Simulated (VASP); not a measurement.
# Fe (Im-3m) in VASP: notebook

Runs on Fe. Level: PBE. Tasks: single point.

All numbers are computed with VASP 6.6.1; they aren't measurements. Logs are shortened: lines on timing, memory, paths and dates and some standing lists are left out, and cuts for length are marked.

**1. The cell of the first run**

It takes space group Im-3m (No. 229, cubic). The conventional cell has a = 2.886 Å, b = 2.886 Å, c = 2.886 Å, α = 90.00°, β = 90.00°, γ = 90.00°. Fe (site symmetry m-3m) has 14 Fe at 2.50 to 2.89 Å within 3.3 Å.

**2. Single point, PBE, collinear spin, ferromagnetic start**

INCAR

```
SYSTEM = Fe
ALGO = Normal
EDIFF = 1E-6
ENCUT = 600
GGA = PE
GGA_COMPAT = .FALSE.
ISIF = 2
ISMEAR = -1
ISPIN = 2
LASPH = .TRUE.
LCHARG = .TRUE.
LELF = .TRUE.
LMAXMIX = 4
LORBIT = 11
LREAL = .FALSE.
LVHAR = .TRUE.
LWAVE = .FALSE.
MAGMOM = 4
NBANDS = 14
NELM = 200
PREC = Accurate
SIGMA = 5E-4
```

KPOINTS

```
k-points
0
G
  15 15 15
  0 0 0
```

POSCAR

```
Fe
1.0
   -1.4430000000      1.4430000000      1.4430000000
    1.4430000000     -1.4430000000      1.4430000000
    1.4430000000      1.4430000000     -1.4430000000
Fe
1
Direct
    0.0000000000      0.0000000000      0.0000000000
```

Potentials or basis: VASP PAW PBE potentials, release 64 (Fe).

Started as:

```sh
> cat potpaw_PBE.64/Fe/POTCAR > POTCAR
> mpirun -np 1 vasp_std > vasp.out
```

OUTCAR:

```text
SYSTEM = Fe
   EDIFF = 1E-6
   ENCUT = 600
   GGA = PE
   ISIF = 2
   ISMEAR = -1
   ISPIN = 2
   LASPH = .TRUE.
   LORBIT = 11
   LREAL = .FALSE.
   NELM = 200
   PREC = Accurate

 ion  position               nearest neighbor table
   1  0.000  0.000  0.000-

  LATTYP: Found a body centered cubic cell.
 ALAT       =     2.8860000000

  Lattice vectors:

 A1 = (  -1.4430000000,   1.4430000000,   1.4430000000)
 A2 = (   1.4430000000,  -1.4430000000,   1.4430000000)
 A3 = (   1.4430000000,   1.4430000000,  -1.4430000000)

Analysis of symmetry for initial positions (statically):
=====================================================================
 Subroutine PRICEL returns:
 Original cell was already a primitive cell.

 Routine SETGRP: Setting up the symmetry group for a
 body centered cubic supercell.

 Subroutine GETGRP returns: Found 48 space group operations
 (whereof 48 operations were pure point group operations)
 out of a pool of 48 trial point group operations.

The static configuration has the point symmetry O_h .

Analysis of symmetry for dynamics (positions and initial velocities):
=====================================================================
 Subroutine PRICEL returns:
 Original cell was already a primitive cell.

 Routine SETGRP: Setting up the symmetry group for a
 body centered cubic supercell.

 Subroutine GETGRP returns: Found 48 space group operations
 (whereof 48 operations were pure point group operations)
 out of a pool of 48 trial point group operations.

The dynamic configuration has the point symmetry O_h .

Analysis of structural, dynamic, and magnetic symmetry:
=====================================================================
 Subroutine PRICEL returns:
 Original cell was already a primitive cell.

 Routine SETGRP: Setting up the symmetry group for a
 body centered cubic supercell.

 Subroutine GETGRP returns: Found 48 space group operations
 (whereof 48 operations were pure point group operations)
 out of a pool of 48 trial point group operations.

The overall configuration has the point symmetry O_h .

 Subroutine INISYM returns: Found 48 space group operations
 (whereof 48 operations are pure point group operations),
 and found     1 'primitive' translations

----------------------------------------------------------------------------------------

                                     Primitive cell

  volume of cell :      12.0187

  direct lattice vectors                    reciprocal lattice vectors
    -1.443000000  1.443000000  1.443000000     0.000000000  0.346500347  0.346500347
[... 115 lines left out ...]
 spin polarized calculation
  energy-cutoff  :      600.00
  volume of cell :       12.02
 maximum number of plane-waves:       414
   NGX =  9   NGY =  9   NGZ =  9

 number of electron       7.9999995 magnetization       2.2707908

 Free energy of the ion-electron system (eV)
  ---------------------------------------------------
  ext. energy  EPLUGINS =         0.00000000
  ---------------------------------------------------
  free energy    TOTEN  =        -8.22101316 eV

  energy without entropy =       -8.22100858  energy(sigma->0) =       -8.22101087

 E-fermi :   5.2238     XC(G=0): -12.7984

 val. band max:        5.2233113266   @ k =  -0.4667  -0.4667   0.4000
 cond. band min:       5.2246395325   @ k =  -0.4000   0.4667   0.1333
 fundamental gap:      0.0013282059
 Fermi energy:         5.2238428064

 spin component 1

 k-point     1 :       0.0000    0.0000    0.0000
  band No.  band energies     occupation
      1      -2.8442      1.00000
      2       3.0621      1.00000
      3       3.0621      1.00000
      4       3.0622      1.00000
      5       4.1611      1.00000
      6       4.1611      1.00000
      7      29.7305      0.00000
      8      29.7305      0.00000
      9      29.7305      0.00000
     10      34.4592      0.00000
     11      34.4592      0.00000
     12      36.4593      0.00000
     13      36.4593      0.00000
     14      36.4593      0.00000
[... 379 lines left out ...]
      3       3.0725      1.00000
      4       4.2208      1.00000
      5       4.6826      1.00000
      6       8.9181      0.00000
      7      12.3400      0.00000
      8      17.4501      0.00000
      9      23.7424      0.00000
     10      30.6665      0.00000
     11      35.2313      0.00000
     12      38.0451      0.00000
     13      41.7181      0.00000
     14      47.9518      0.00000

 [... further k-points ...]

 spin component 2

 k-point     1 :       0.0000    0.0000    0.0000
  band No.  band energies     occupation
      1      -2.6848      1.00000
      2       5.0490      1.00000
      3       5.0491      1.00000
      4       5.0491      1.00000
      5       6.9827      0.00000
      6       6.9829      0.00000
      7      29.4540      0.00000
      8      29.4540      0.00000
      9      29.4540      0.00000
     10      34.6360      0.00000
     11      34.6360      0.00000
     12      37.1170      0.00000
     13      37.1170      0.00000
     14      37.1170      0.00000
[... 379 lines left out ...]
      3       4.5073      1.00000
      4       6.8043      0.00000
      5       7.2519      0.00000
      6      10.1584      0.00000
      7      13.5901      0.00000
      8      18.1106      0.00000
      9      24.2158      0.00000
     10      30.9073      0.00000
     11      35.3192      0.00000
     12      38.5470      0.00000
     13      42.5549      0.00000
     14      47.8884      0.00000

 [... further k-points ...]
[... 5 lines left out ...]
  --------------------------------------------------------------------------------------
  -------------------------------------------------------------------------------------
  Total       -0.7269749     -0.7269749     -0.7269749      0.0000000      0.0000000     -0.0000000
  in kB      -96.9105391    -96.9105391    -96.9105391      0.0000000      0.0000000     -0.0000000
  external PRESSURE =     -96.9105391 kB  Pullay stress =       0.0000000 kB

 VOLUME and BASIS-vectors are now :
 -----------------------------------------------------------------------------
  energy-cutoff  :      600.00
  volume of cell :       12.02
      direct lattice vectors                 reciprocal lattice vectors
    -1.443000000  1.443000000  1.443000000     0.000000000  0.346500347  0.346500347
     1.443000000 -1.443000000  1.443000000     0.346500347  0.000000000  0.346500347
     1.443000000  1.443000000 -1.443000000     0.346500347  0.346500347  0.000000000

 POSITION                                       TOTAL-FORCE (eV/Angst)
 -----------------------------------------------------------------------------------
      0.00000      0.00000      0.00000         0.000000      0.000000      0.000000
 -----------------------------------------------------------------------------------
    total drift:                                0.000000      0.000000      0.000000

  FREE ENERGIE OF THE ION-ELECTRON SYSTEM (eV)
  ---------------------------------------------------
  free  energy   TOTEN  =        -8.2210131566 eV

  energy  without entropy=       -8.2210085769  energy(sigma->0) =       -8.22101087

 total charge

# of ion       s       p       d       tot
------------------------------------------
    1        0.465   0.489   6.205   7.159

 magnetization (x)

# of ion       s       p       d       tot
------------------------------------------
    1       -0.013  -0.052   2.343   2.277
```

OSZICAR:

```text
N       E                     dE             d eps       ncg     rms          rms(c)
DAV:   1     0.253626601763E+02    0.25363E+02   -0.43761E+03  7254   0.830E+02
DAV:   2    -0.764785045833E+01   -0.33011E+02   -0.29917E+02  7188   0.137E+02
DAV:   3    -0.871844156342E+01   -0.10706E+01   -0.10582E+01  8264   0.254E+01
DAV:   4    -0.872222351965E+01   -0.37820E-02   -0.37816E-02  7692   0.135E+00
DAV:   5    -0.872224217695E+01   -0.18657E-04   -0.18657E-04  8226   0.991E-02    0.116E+01
DAV:   6    -0.831080798871E+01    0.41143E+00   -0.96081E+00  8382   0.354E+01    0.549E+00
DAV:   7    -0.823565583218E+01    0.75152E-01   -0.60465E-01  8292   0.854E+00    0.351E+00
DAV:   8    -0.822786180957E+01    0.77940E-02   -0.98922E-03  8352   0.798E-01    0.119E+00
DAV:   9    -0.822121784908E+01    0.66440E-02   -0.13807E-02  9700   0.896E-01    0.338E-01
DAV:  10    -0.822098498718E+01    0.23286E-03   -0.26447E-03  8208   0.613E-01    0.634E-02
DAV:  11    -0.822102075599E+01   -0.35769E-04   -0.13012E-04  7476   0.682E-02    0.344E-02
DAV:  12    -0.822101295750E+01    0.77985E-05   -0.45314E-06  7974   0.199E-02    0.131E-02
DAV:  13    -0.822101449592E+01   -0.15384E-05   -0.29730E-06  6446   0.103E-02    0.798E-03
DAV:  14    -0.822101332023E+01    0.11757E-05   -0.40307E-07  3678   0.677E-03    0.185E-03
DAV:  15    -0.822101315659E+01    0.16365E-06   -0.93906E-08  3486   0.349E-03
   1 F= -.82210132E+01 E0= -.82210109E+01  d E =-.457972E-05  mag=     2.2708
```

stdout:

```text
POSCAR found type information on POSCAR Fe
 POSCAR found :  1 types and       1 ions
 scaLAPACK will be used
 LDA part: xc-table for (Slater+PW92), standard interpolation
 POSCAR, INCAR and KPOINTS ok, starting setup
 FFT: planning ... GRIDC
 FFT: planning ... GRID_SOFT
 FFT: planning ... GRID
 WAVECAR not read
 entering main loop
```

Wall time 31 s (1 thread of Intel Xeon 8481C, shared host); peak memory 0.16 GiB.

Results:

- Free energy: -8.2210 eV
- Pressure: -9.7 GPa
- Net moment: 2.27 μB per cell
- Site moments: Fe +2.28 μB
- Valence electrons inside the program's atomic spheres: Fe 7.16

Caveat: the cell stands under tension.

**3. Single point, PBE, collinear spin, ferromagnetic start**

INCAR

```
SYSTEM = Fe
PREC     = Accurate       ! precision mode
ENCUT    = 600            ! plane-wave cutoff, eV
EDIFF    = 1E-6           ! SCF threshold, eV
ISMEAR   = -1             ! smearing method
SIGMA    = 0.1            ! smearing width, eV
LREAL    = .FALSE.        ! projectors in reciprocal space
LASPH    = .TRUE.         ! aspherical terms in the spheres
NELM     = 200            ! most SCF steps
ALGO     = Normal         ! electronic algorithm
ISIF     = 2              ! what is computed and relaxed
LWAVE    = .FALSE.        ! write WAVECAR
LCHARG   = .FALSE.        ! write CHGCAR
ISPIN    = 2              ! spin polarisation
MAGMOM   = 4              ! initial moments
LORBIT   = 11             ! projections on sites
LMAXMIX  = 4              ! l up to which the mixer works
GGA      = PE             ! functional
NBANDS   = 14             ! bands
GGA_COMPAT= .FALSE.
```

KPOINTS

```
Automatic mesh
0
G
  15 15 15
  0 0 0
```

POSCAR is that of step 2.

Potentials or basis: VASP PAW PBE potentials, release 64 (Fe).

Started as:

```sh
> cat potpaw_PBE.64/Fe/POTCAR > POTCAR
> mpirun -np 1 vasp_std > vasp.out
```

OUTCAR:

```text
SYSTEM = Fe
   PREC = Accurate
   ENCUT = 600
   EDIFF = 1E-6
   ISMEAR = -1
   LREAL = .FALSE.
   LASPH = .TRUE.
   NELM = 200
   ISIF = 2
   ISPIN = 2
   LORBIT = 11
   GGA = PE

 ion  position               nearest neighbor table
   1  0.000  0.000  0.000-

  LATTYP: Found a body centered cubic cell.
 ALAT       =     2.8860000000

  Lattice vectors:

 A1 = (  -1.4430000000,   1.4430000000,   1.4430000000)
 A2 = (   1.4430000000,  -1.4430000000,   1.4430000000)
 A3 = (   1.4430000000,   1.4430000000,  -1.4430000000)

Analysis of symmetry for initial positions (statically):
=====================================================================
 Subroutine PRICEL returns:
 Original cell was already a primitive cell.

 Routine SETGRP: Setting up the symmetry group for a
 body centered cubic supercell.

 Subroutine GETGRP returns: Found 48 space group operations
 (whereof 48 operations were pure point group operations)
 out of a pool of 48 trial point group operations.

The static configuration has the point symmetry O_h .

Analysis of symmetry for dynamics (positions and initial velocities):
=====================================================================
 Subroutine PRICEL returns:
 Original cell was already a primitive cell.

 Routine SETGRP: Setting up the symmetry group for a
 body centered cubic supercell.

 Subroutine GETGRP returns: Found 48 space group operations
 (whereof 48 operations were pure point group operations)
 out of a pool of 48 trial point group operations.

The dynamic configuration has the point symmetry O_h .

Analysis of structural, dynamic, and magnetic symmetry:
=====================================================================
 Subroutine PRICEL returns:
 Original cell was already a primitive cell.

 Routine SETGRP: Setting up the symmetry group for a
 body centered cubic supercell.

 Subroutine GETGRP returns: Found 48 space group operations
 (whereof 48 operations were pure point group operations)
 out of a pool of 48 trial point group operations.

The overall configuration has the point symmetry O_h .

 Subroutine INISYM returns: Found 48 space group operations
[... 151 lines left out ...]
 k-point     1 :       0.0000    0.0000    0.0000
  band No.  band energies     occupation
      1      -2.8409      1.00000
      2       3.0493      1.00000
      3       3.0493      1.00000
      4       3.0493      1.00000
      5       4.1604      0.99998
      6       4.1604      0.99998
      7      29.7357      0.00000
      8      29.7357      0.00000
      9      29.7357      0.00000
     10      34.4660      0.00000
     11      34.4660      0.00000
     12      36.4566      0.00000
     13      36.4566      0.00000
     14      36.4595      0.00000
[... 379 lines left out ...]
      3       3.0699      1.00000
      4       4.2153      0.99997
      5       4.6753      0.99697
      6       8.9161      0.00000
      7      12.3371      0.00000
      8      17.4506      0.00000
      9      23.7439      0.00000
     10      30.6692      0.00000
     11      35.2349      0.00000
     12      38.0469      0.00000
     13      41.7179      0.00000
     14      47.9555      0.00000

 [... further k-points ...]

 spin component 2

 k-point     1 :       0.0000    0.0000    0.0000
  band No.  band energies     occupation
      1      -2.6877      1.00000
      2       5.0622      0.87293
      3       5.0623      0.87279
      4       5.0623      0.87278
      5       6.9799      0.00000
      6       6.9801      0.00000
      7      29.4496      0.00000
      8      29.4496      0.00000
      9      29.4496      0.00000
     10      34.6279      0.00000
     11      34.6279      0.00000
     12      37.1218      0.00000
     13      37.1218      0.00000
     14      37.1219      0.00000
[... 379 lines left out ...]
      3       4.5086      0.99943
      4       6.8069      0.00000
      5       7.2551      0.00000
      6      10.1634      0.00000
      7      13.5945      0.00000
      8      18.1110      0.00000
      9      24.2147      0.00000
     10      30.9055      0.00000
     11      35.3161      0.00000
     12      38.5456      0.00000
     13      42.5548      0.00000
     14      47.8852      0.00000

 [... further k-points ...]
[... 5 lines left out ...]
  --------------------------------------------------------------------------------------
  -------------------------------------------------------------------------------------
  Total       -0.6911673     -0.6911673     -0.6911673     -0.0000000      0.0000000      0.0000000
  in kB      -92.1371461    -92.1371461    -92.1371461     -0.0000000      0.0000000      0.0000000
  external PRESSURE =     -92.1371461 kB  Pullay stress =       0.0000000 kB

 VOLUME and BASIS-vectors are now :
 -----------------------------------------------------------------------------
  energy-cutoff  :      600.00
  volume of cell :       12.02
      direct lattice vectors                 reciprocal lattice vectors
    -1.443000000  1.443000000  1.443000000     0.000000000  0.346500347  0.346500347
     1.443000000 -1.443000000  1.443000000     0.346500347  0.000000000  0.346500347
     1.443000000  1.443000000 -1.443000000     0.346500347  0.346500347  0.000000000

 POSITION                                       TOTAL-FORCE (eV/Angst)
 -----------------------------------------------------------------------------------
      0.00000      0.00000      0.00000         0.000000     -0.000000      0.000000
 -----------------------------------------------------------------------------------
    total drift:                                0.000000      0.000000      0.000000

  FREE ENERGIE OF THE ION-ELECTRON SYSTEM (eV)
  ---------------------------------------------------
  free  energy   TOTEN  =        -8.2384813554 eV

  energy  without entropy=       -8.2055312674  energy(sigma->0) =       -8.22200631

 total charge

# of ion       s       p       d       tot
------------------------------------------
    1        0.464   0.491   6.203   7.158

 magnetization (x)

# of ion       s       p       d       tot
------------------------------------------
    1       -0.014  -0.055   2.360   2.291
```

OSZICAR:

```text
N       E                     dE             d eps       ncg     rms          rms(c)
DAV:   1     0.253475858117E+02    0.25348E+02   -0.43761E+03  7254   0.830E+02
DAV:   2    -0.766590715126E+01   -0.33013E+02   -0.29959E+02  7188   0.137E+02
DAV:   3    -0.873699990992E+01   -0.10711E+01   -0.10607E+01  8264   0.254E+01
DAV:   4    -0.874077130679E+01   -0.37714E-02   -0.37709E-02  7692   0.135E+00
DAV:   5    -0.874078992762E+01   -0.18621E-04   -0.18620E-04  8226   0.989E-02    0.117E+01
DAV:   6    -0.832326119621E+01    0.41753E+00   -0.96121E+00  8364   0.354E+01    0.548E+00
DAV:   7    -0.825357481981E+01    0.69686E-01   -0.59224E-01  8286   0.848E+00    0.336E+00
DAV:   8    -0.824514070503E+01    0.84341E-02   -0.73588E-03  8150   0.625E-01    0.123E+00
DAV:   9    -0.823870593523E+01    0.64348E-02   -0.90612E-03  9508   0.634E-01    0.243E-01
DAV:  10    -0.823846713421E+01    0.23880E-03   -0.81407E-04  8202   0.357E-01    0.370E-02
DAV:  11    -0.823848458741E+01   -0.17453E-04   -0.38483E-05  7620   0.539E-02    0.388E-02
DAV:  12    -0.823848210124E+01    0.24862E-05   -0.25160E-06  7926   0.148E-02    0.116E-02
DAV:  13    -0.823848135539E+01    0.74585E-06   -0.13395E-07  3954   0.380E-03
   1 F= -.82384814E+01 E0= -.82220063E+01  d E =-.329501E-01  mag=     2.2827
```

Run time: 36 s. Hardware: 1 thread of Intel Xeon (Emerald Rapids), shared host; peak memory 0.16 GiB.

Results:

```
Free energy                                           : -8.2385 eV
Pressure                                              : -9.2 GPa
Net moment                                            : 2.28 μB per cell
Site moments                                          : Fe +2.29 μB
Valence electrons inside the program's atomic spheres : Fe 7.16
```

Levels at points of the mesh, in eV from the Fermi level:
Spin up:
| k point | band 2 | band 3 | band 4 | band 5 | band 6 | band 7 | band 8 | band 9 |
| --- | --- | --- | --- | --- | --- | --- | --- | --- |
| (0.00, 0.00, 0.00) | -2.21 | -2.21 | -2.21 | -1.09 | -1.09 | 24.48 | 24.48 | 24.48 |
Spin down:
```csv
k point,band 1,band 2,band 3,band 4,band 5,band 6,band 7
"(0.00, 0.00, 0.00)",-7.94,-0.19,-0.19,-0.19,1.72,1.73,24.19
```

Caveat: the cell stands under tension.
